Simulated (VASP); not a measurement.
# AlGaN2 (P1) in VASP: a series of runs

AlGaN2 is run at these levels: LDA; tasks: single point.

Everything below comes from runs of VASP 6.6.1. Logs are shortened: lines on timing, memory, paths and dates and some standing lists are left out, and cuts for length are marked.

### Step 1. The cell of the first run

The typed cell holds 16 atoms: a = 5.405 Å, b = 5.938 Å, c = 6.237 Å, α = 105.25°, β = 89.98°, γ = 117.07°.

### Step 2. Single point, LDA

INCAR reads:

```
SYSTEM = AlGaN2
ALGO = Normal
EDIFF = 1E-6
ENCUT = 600
GGA_COMPAT = .False.
ISIF = 2
ISMEAR = 0
LASPH = .True.
LCHARG = .False.
LREAL = .False.
LWAVE = .False.
NBANDS = 66
NELM = 120
PREC = Accurate
SIGMA = 0.1
```

KPOINTS reads:

```
k-points
0
Gamma
  4 4 4
  0 0 0
```

POSCAR reads:

```
AlGaN2
1.0
    4.6809410747     -2.7013843886     -0.0003998886
   -3.1205113838     -0.0005441441     -5.0523305825
    3.1196874871      5.4011408295      0.0010947155
Al Ga N
4 4 8
Direct
    0.3345715693      0.0014325717      0.0027142991
    0.8363194509      0.0026524143      0.2489187323
    0.9155839946      0.5008428692      0.1258447113
    0.4174927228      0.5011574823      0.3727608011
    0.3329241998     -0.0001209246      0.4971540863
    0.8311653735     -0.0013531117      0.7513103438
    0.9183953987      0.5006852690      0.6246413203
    0.4162794811      0.4999527384      0.8778556603
    0.6519688289      0.6276925991      0.1618657077
    0.1459844146      0.6172656637      0.3983458381
    0.6372995086      0.6170227737      0.6499700902
    0.1431495906      0.6273387712      0.9127573811
    0.7246341172      0.1251397688      0.0363800134
    0.2262661490      0.1270633656      0.2758952307
    0.7308662922      0.1196648821      0.5252011616
    0.2290989081      0.1175628673      0.7843846226
```

Potentials or basis: VASP PAW LDA potentials, release 64 (Al, Ga_d, N).

On the command line:

```bash
> cat potpaw_LDA.64/Al/POTCAR potpaw_LDA.64/Ga_d/POTCAR potpaw_LDA.64/N/POTCAR > POTCAR
> mpirun -np 1 vasp_std > vasp.out
```

OUTCAR:

```text
SYSTEM = AlGaN2
   EDIFF = 1E-6
   ENCUT = 600
   ISIF = 2
   ISMEAR = 0
   LASPH = .True.
   LREAL = .False.
   NELM = 120
   PREC = Accurate

 ion  position               nearest neighbor table
   1  0.335  0.001  0.003-  16 1.87  14 1.88  13 1.88  12 1.89   4 3.09   5 3.09   3 3.09   8 3.10
                             2 3.10   3 3.10   8 3.11   6 3.11   7 3.11   2 3.11   6 3.13
   2  0.836  0.003  0.249-  15 1.87  14 1.88  13 1.89   9 1.89   4 3.09   3 3.09   6 3.10   7 3.10
                             3 3.10   1 3.10   8 3.10   5 3.11   4 3.11   1 3.11   5 3.13   6 3.14
   3  0.916  0.501  0.126-  10 1.88  12 1.88   9 1.88  13 1.90   5 3.09   2 3.09   1 3.09   2 3.10
                             4 3.10   1 3.10   6 3.11   8 3.11   7 3.11   8 3.12   4 3.12   7 3.13
   4  0.417  0.501  0.373-  11 1.87  10 1.88   9 1.88  14 1.89   8 3.09   1 3.09   2 3.09   5 3.10
                             3 3.10   6 3.10   5 3.11   2 3.11   3 3.12   7 3.12   7 3.13
   5  0.333  1.000  0.497-  15 1.92  16 1.93  10 1.93  14 1.94   1 3.09   3 3.09   4 3.10   4 3.11
                             2 3.11   2 3.13
   6  0.831  0.999  0.751-  15 1.92  16 1.93  11 1.93  13 1.94   2 3.10   4 3.10   3 3.11   1 3.11
                             1 3.13   2 3.14
   7  0.918  0.501  0.625-  15 1.93  11 1.93  10 1.93  12 1.93   2 3.10   3 3.11   1 3.11   4 3.12
                             3 3.13   4 3.13
   8  0.416  0.500  0.878-  11 1.92  12 1.93  16 1.93   9 1.94   4 3.09   1 3.10   2 3.10   1 3.11
                             3 3.11   3 3.12
   9  0.652  0.628  0.162-   3 1.88   4 1.88   2 1.89   8 1.94
  10  0.146  0.617  0.398-   4 1.88   3 1.88   7 1.93   5 1.93
  11  0.637  0.617  0.650-   4 1.87   8 1.92   7 1.93   6 1.93
  12  0.143  0.627  0.913-   3 1.88   1 1.89   8 1.93   7 1.93
  13  0.725  0.125  0.036-   1 1.88   2 1.89   3 1.90   6 1.94
  14  0.226  0.127  0.276-   1 1.88   2 1.88   4 1.89   5 1.94
  15  0.731  0.120  0.525-   2 1.87   6 1.92   5 1.92   7 1.93
  16  0.229  0.118  0.784-   1 1.87   6 1.93   5 1.93   8 1.93

  LATTYP: Found a triclinic cell.
 ALAT       =     9.6790818775
 B/A-ratio  =     0.5583697147
 C/A-ratio  =     1.0924386645
 COS(alpha) =     0.0002506426
 COS(beta)  =     0.4515034495
 COS(gamma) =     0.8375718527

  Lattice vectors:

 A1 = (  -6.2413707656,   5.4033129213,   5.0531303597)
 A2 = (  -4.6809410747,   2.7013843886,   0.0003998886)
 A3 = (  -1.5596057942,  -2.6986681527,  10.1039663381)

Analysis of symmetry for initial positions (statically):
=====================================================================
 Subroutine PRICEL returns:
 Original cell was already a primitive cell.

 Routine SETGRP: Setting up the symmetry group for a
 triclinic supercell.

 Subroutine GETGRP returns: Found  1 space group operations
 (whereof  1 operations were pure point group operations)
 out of a pool of  2 trial point group operations.

The static configuration has the point symmetry C_1 .

Analysis of symmetry for dynamics (positions and initial velocities):
=====================================================================
 Subroutine PRICEL returns:
 Original cell was already a primitive cell.

 Routine SETGRP: Setting up the symmetry group for a
 triclinic supercell.

 Subroutine GETGRP returns: Found  1 space group operations
 (whereof  1 operations were pure point group operations)
 out of a pool of  2 trial point group operations.

The dynamic configuration has the point symmetry C_1 .

 Subroutine INISYM returns: Found  1 space group operations
 (whereof  1 operations are pure point group operations),
 and found     1 'primitive' translations

----------------------------------------------------------------------------------------

                                     Primitive cell

  volume of cell :     170.3111

  direct lattice vectors                    reciprocal lattice vectors
     4.680941075 -2.701384389 -0.000399889     0.160226527 -0.092526446 -0.098952027
    -3.120511384 -0.000544144 -5.052330582     0.000004682  0.000037413 -0.197931354
     3.119687487  5.401140830  0.001094715     0.080137411  0.138868907 -0.049510867

  length of vectors
     5.404506186  5.938319283  6.237369115     0.209821798  0.197931357  0.167803170

  position of ions in fractional coordinates (direct lattice)
     0.334571569  0.001432572  0.002714299
     0.836319451  0.002652414  0.248918732
     0.915583995  0.500842869  0.125844711
     0.417492723  0.501157482  0.372760801
     0.332924200  0.999879075  0.497154086
     0.831165373  0.998646888  0.751310344
[... 8 lines left out ...]
     0.730866292  0.119664882  0.525201162
     0.229098908  0.117562867  0.784384623

  ion indices of the primitive-cell ions
   primitive index   ion index
                 1           1
                 2           2
                 3           3
                 4           4
                 5           5
                 6           6
[... 8 lines left out ...]
                15          15
                16          16

----------------------------------------------------------------------------------------

 KPOINTS: k-points

Automatic generation of k-mesh.
 Grid dimensions read from file:
 generate k-points for:    4    4    4

 Generating k-lattice:

  Cartesian coordinates                     Fractional coordinates (reciprocal lattice)
     0.040056632 -0.023131612 -0.024738007     0.250000000 -0.000000000 -0.000000000
     0.000001170  0.000009353 -0.049482838    -0.000000000  0.250000000  0.000000000
     0.020034353  0.034717227 -0.012377717     0.000000000  0.000000000  0.250000000

  Length of vectors
     0.052455450  0.049482839  0.041950792

  Shift w.r.t. Gamma in fractional coordinates (k-lattice)
     0.000000000  0.000000000  0.000000000

 Subroutine IBZKPT returns following result:
 ===========================================

 Found     36 irreducible k-points:

 Following reciprocal coordinates:
            Coordinates               Weight
  0.000000  0.000000  0.000000      1.000000
  0.250000  0.000000  0.000000      2.000000
  0.500000  0.000000  0.000000      1.000000
  0.000000  0.250000 -0.000000      2.000000
  0.250000  0.250000  0.000000      2.000000
  0.500000  0.250000  0.000000      2.000000
[... 16 lines left out ...]
 -0.000000 -0.250000  0.250000      2.000000
  0.250000 -0.250000  0.250000      2.000000
 [... further k-points ...]
   k-points           NKPTS =     36   k-points in BZ     NKDIM =     36   number of bands    NBANDS=     66
   number of dos      NEDOS =    301   number of ions     NIONS =     16
   total plane-waves  NPLWV = 115200
   dimension x,y,z NGX =    48 NGY =   48 NGZ =   50
   dimension x,y,z NGXF=    96 NGYF=   96 NGZF=  100
   ions per type =               4   4   8
   NGX,Y,Z   is equivalent  to a cutoff of  14.77, 13.44, 13.33 a.u.
   NGXF,Y,Z  is equivalent  to a cutoff of  29.53, 26.88, 26.65 a.u.
 SYSTEM =  AlGaN2
   PREC   = accura    normal or accurate (medium, high low for compatibility)
   ISTART =      0    job   : 0-new  1-cont  2-samecut
   ICHARG =      2    charge: 1-file 2-atom 10-const
   ISPIN  =      1    spin polarized calculation?
   LNONCOLLINEAR =      F non collinear calculations
   LSORBIT =      F    spin-orbit coupling
   LASPH  =      T    aspherical Exc in radial PAW
   ENCUT  =  600.0 eV  44.10 Ry    6.64 a.u.  10.79 11.86 12.46*2*pi/ulx,y,z
   NELM   =    120;   NELMIN=  2; NELMDL= -5     # of ELM steps
   EDIFF  = 0.1E-05   stopping-criterion for ELM
   LREAL  =      F    real-space projection
   EDIFFG = 0.1E-04   stopping-criterion for IOM
   NSW    =      0    number of steps for IOM
   IBRION =     -1    ionic relax: 0-MD 1-quasi-New 2-CG
   NFREE  =      0    steps in history (QN), initial steepest desc. (CG)
   ISIF   =      2    stress and relaxation
   ISYM   =      2    0-nonsym 1-usesym 2-fastsym
   POTIM  = 0.5000    time-step for ionic-motion
   TEBEG  =    0.0;   TEEND  =   0.0 temperature during run
   PSTRESS=    0.0 pullay stress
   NELECT =     104.0000    total number of electrons
   NUPDOWN=      -1.0000    fix difference up-down
   EMIN   =  10.00;   EMAX   =-10.00  energy-range for DOS
   EFERMI =   0.00;   METHOD = LEGACY
   ISMEAR =     0;   SIGMA  =   0.10  broadening in eV -4-tet -1-fermi 0-gaus
   EFERMI_NEDOS =   21; number of points for ismear=-14 and -15
   IALGO  =     38    algorithm
   IMIX   =      4    mixing-type and parameters
     AMIX     =   0.40;   BMIX     =  1.00
     AMIX_MAG =   1.60;   BMIX_MAG =  1.00
  volume/ion in A,a.u.               =      10.64        71.83
  Fermi-wavevector in a.u.,A,eV,Ry     =   1.388902  2.624645 26.246310  1.929049
  Thomas-Fermi vector in A             =   2.512984
   LORBIT       =      0    0 simple, 1 ext, 2 COOP (PROOUT), +10 PAW based schemes
   GGA     = CA    functional components
   LHFCALC =     F    Hartree Fock is set to
   AEXX    =    0.0000 exact exchange contribution
   IVDW    =     0    specifies the selected vdW correction
   LEPSILON=     F    determine dielectric tensor
   LRPA    =     F    only Hartree local field effects (RPA)
 non-spin polarized calculation
 Gauss-broadening in eV      SIGMA  =   0.10
  energy-cutoff  :      600.00
  volume of cell :      170.31
 maximum number of plane-waves:      5710
 NGX is ok and might be reduce to    48
   NGX = 21   NGY = 23   NGZ = 25

 number of electron     103.9999985 magnetization

 Free energy of the ion-electron system (eV)
  ---------------------------------------------------
  ext. energy  EPLUGINS =         0.00000000
  ---------------------------------------------------
  free energy    TOTEN  =      -121.44084161 eV

  energy without entropy =     -121.44084161  energy(sigma->0) =     -121.44084161

 E-fermi :   6.1564     XC(G=0): -11.8347

 val. band max:        5.7147800504   @ k =   0.0000   0.0000   0.0000
 cond. band min:       8.9239874239   @ k =   0.0000   0.0000   0.0000
 fundamental gap:      3.2092073735
 Fermi energy:         6.1564441898

 k-point     1 :       0.0000    0.0000    0.0000
  band No.  band energies     occupation
      1      -9.9235      2.00000
      2      -8.8780      2.00000
      3      -8.8399      2.00000
      4      -8.7240      2.00000
      5      -8.5033      2.00000
      6      -8.3508      2.00000
[... 56 lines left out ...]
     63      14.0867      0.00000
     64      14.4151      0.00000

 k-point     2 :       0.2500    0.0000    0.0000
  band No.  band energies     occupation
      1      -9.6940      2.00000
      2      -8.9008      2.00000
      3      -8.8552      2.00000
      4      -8.7279      2.00000
      5      -8.5005      2.00000
      6      -8.3712      2.00000
[... 56 lines left out ...]
     63      14.1774      0.00000
     64      14.4739      0.00000

 k-point     3 :       0.5000    0.0000    0.0000
  band No.  band energies     occupation
      1      -9.1839      2.00000
      2      -9.1597      2.00000
      3      -8.8721      2.00000
      4      -8.7459      2.00000
      5      -8.5011      2.00000
      6      -8.4220      2.00000
[... 1396 lines left out ...]
     63      14.5253      0.00000
     64      14.5850      0.00000

 k-point    24 :       0.2500   -0.2500    0.2500
  band No.  band energies     occupation
      1      -9.6099      2.00000
      2      -8.9174      2.00000
      3      -8.8560      2.00000
      4      -8.7213      2.00000
      5      -8.5278      2.00000
      6      -8.3807      2.00000
[... 56 lines left out ...]
     63      14.0905      0.00000
     64      14.4107      0.00000

 [... further k-points ...]

 [bands above 64 left out]

------------------------ aborting loop because EDIFF is reached ----------------------------------------

  FORCE on cell =-STRESS in cart. coord.  units (eV):
  Direction    XX          YY          ZZ          XY          YZ          ZX
  --------------------------------------------------------------------------------------
  -------------------------------------------------------------------------------------
  Total        0.4968929      0.4986613      0.6774090     -0.0219111     -0.0154011      0.0059569
  in kB        4.6744503      4.6910863      6.3726297     -0.2061253     -0.1448836      0.0560385
  external PRESSURE =       5.2460554 kB  Pullay stress =       0.0000000 kB

 VOLUME and BASIS-vectors are now :
 -----------------------------------------------------------------------------
  energy-cutoff  :      600.00
  volume of cell :      170.31
      direct lattice vectors                 reciprocal lattice vectors
     4.680941075 -2.701384389 -0.000399889     0.160226527 -0.092526446 -0.098952027
    -3.120511384 -0.000544144 -5.052330582     0.000004682  0.000037413 -0.197931354
     3.119687487  5.401140830  0.001094715     0.080137411  0.138868907 -0.049510867

 POSITION                                       TOTAL-FORCE (eV/Angst)
 -----------------------------------------------------------------------------------
      1.57011     -0.88915     -0.00737         0.015278      0.017126      0.011645
      4.68303     -0.91478     -0.01346        -0.008274     -0.015108      0.016541
      3.11551     -1.79391     -2.53065        -0.003312      0.018455      0.030512
      1.55329      0.88525     -2.53177        -0.019309     -0.036556      0.010897
     -0.01077      1.78530     -5.05131        -0.028262     -0.014165     -0.015928
      3.11820      1.81209     -5.04500        -0.002638      0.023449     -0.024948
[... 8 lines left out ...]
      4.68619      0.86227     -0.60430         0.014102     -0.029657      0.022473
      3.15258      3.61762     -0.59320         0.031819      0.004742      0.027858
 -----------------------------------------------------------------------------------
    total drift:                                0.000069      0.000178      0.001535

  FREE ENERGIE OF THE ION-ELECTRON SYSTEM (eV)
  ---------------------------------------------------
  free  energy   TOTEN  =      -121.4408416099 eV

  energy  without entropy=     -121.4408416099  energy(sigma->0) =     -121.44084161
```

Wall time 12 min (1 thread of Intel Xeon Platinum 8259CL at 2.50GHz (Skylake/Cascade Lake), shared host); peak memory 0.5 GiB.

Results:

```yaml
Free_energy: -121.4408 eV
Pressure: 0.5 GPa
Largest_force: 0.043 eV/Å
Band_gap_on_the_k_mesh: 3.21 eV
```

Forces in eV/Å, atoms in the order of the input:
```
Al   0.015  0.017  0.012
Al  -0.008 -0.015  0.017
Al  -0.003  0.018  0.031
Al  -0.019 -0.037  0.011
Ga  -0.028 -0.014 -0.016
Ga  -0.003  0.023 -0.025
Ga   0.019 -0.011 -0.029
Ga   0.015  0.019 -0.022
N    0.025  0.024 -0.010
N    0.000 -0.020  0.027
N   -0.032 -0.005  0.019
N   -0.009  0.011 -0.025
N   -0.003  0.026 -0.022
N   -0.012 -0.013 -0.018
N    0.014 -0.030  0.022
N    0.032  0.005  0.028
```

(Continued in part 2 of 2.)
